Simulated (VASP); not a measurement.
Set up this calculation in VASP 6.6.1, as the native input.

```
Task                   : single point
Functional             : PBEsol
Potentials or basis    : VASP PAW PBE potentials, release 64 (Ba_sv, S)
Cutoff                 : 500 eV
k mesh                 : 2 × 2 × 2
Occupations            : gaussian, width 0.01 eV
Spin                   : no spin polarisation
Dipole correction      : no
Further INCAR settings : ALGO = Normal; EDIFF = 1e-06; NBANDS = 15
```

The structure of BaS lies in POSCAR:

```
BaS
1.0
    0.0000000000      3.5194117709      3.5194117709
    3.5194117709      0.0000000000      3.5194117709
    3.5194117709      3.5194117709      0.0000000000
Ba S
1 1
Direct
    0.0000000000      0.0000000000      0.0000000000
    0.2500000000      0.2500000000      0.2500000000
```

One way to write it, as run:

INCAR

```
ALGO     = Normal         # electronic algorithm
EDIFF    = 1E-6           # SCF threshold, eV
ENCUT    = 500            # plane-wave cutoff, eV
GGA      = PS             # functional
GGA_COMPAT= F            
ISIF     = 2              # what is computed and relaxed
ISMEAR   = 0              # smearing method
LASPH    = T              # aspherical terms in the spheres
LCHARG   = F              # write CHGCAR
LREAL    = F              # projectors in reciprocal space
LWAVE    = F              # write WAVECAR
NBANDS   = 15             # bands
NELM     = 120            # most SCF steps
PREC     = Accurate       # precision mode
SIGMA    = 0.01           # smearing width, eV
```

KPOINTS

```
k-points
0
Gamma
  2 2 2
```

Potentials or basis: VASP PAW PBE potentials, release 64 (Ba_sv, S).

Run with:

```console
$ cat potpaw_PBE.64/Ba_sv/POTCAR potpaw_PBE.64/S/POTCAR > POTCAR
$ mpirun -np 1 vasp_std > vasp.out
```

It gave:

* Pressure: -0.4 GPa
* Band gap on the k mesh: 2.63 eV, indirect (least direct gap 3.31 eV)

Caveat: the k points lie up to 0.77 Å⁻¹ apart; the PAW data sets were made with another functional, which shifts forces and pressure a little; spin-orbit coupling is left out, which moves the levels of the heavy elements.

It took 9.6 s on 1 thread of Intel Xeon 8259CL, with other jobs on the host, peak memory 0.2 GiB.
